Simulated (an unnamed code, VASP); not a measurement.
One calculation of Sc, two programs

```
CELL_PARAMETERS angstrom
0.00000 2.39689 2.03736
2.39689 0.00000 2.03736
2.39689 2.39689 0.00000
ATOMIC_POSITIONS crystal
Sc 0.00000 0.00000 0.00000
```

Alike in both runs: task single point; functional PBE; k mesh 20 × 20 × 20; occupations gaussian, width 0.15 eV; no spin polarisation.

|  | VASP | unnamed code |
| --- | --- | --- |
| version | VASP 6.6.1 | unnamed code |
| potentials or method | VASP PAW PBE potentials, release 64 (Sc_sv) | scalar-relativistic, plane waves, PAW |
| plane-wave cutoff (eV) | 520 | 420 |
| valence electrons in the cell | 11 | 11 |

```csv
,VASP,unnamed code,unnamed code less VASP
gap on the k mesh at the Fermi level (eV),none,none,-
pressure (GPa),3.1,3.0,-0.04
"traceless stress, the component that is largest in VASP (GPa)",1.88,1.87,-0.010
```

A gap of «none» marks a metal or a gap that the smearing closes.

Run times:

|  | VASP | unnamed code |
| --- | --- | --- |
| wall time | not given | 11 s |
| run on | 1 core | 1 thread |
| processor | Intel Xeon Platinum 8259CL (Skylake/Cascade Lake) | not recorded |
| launch command | `mpirun -np 1 vasp_std > vasp.out` | `dft run input.yaml --threads 1 --pin off --max-ram 1228MiB --backend cpu --events-out ev --progress --plain --runs-dir out` |

Each time is that of a single run on a shared host, so it is rough. A time includes anything else that the run computed. The unnamed code was a development build.
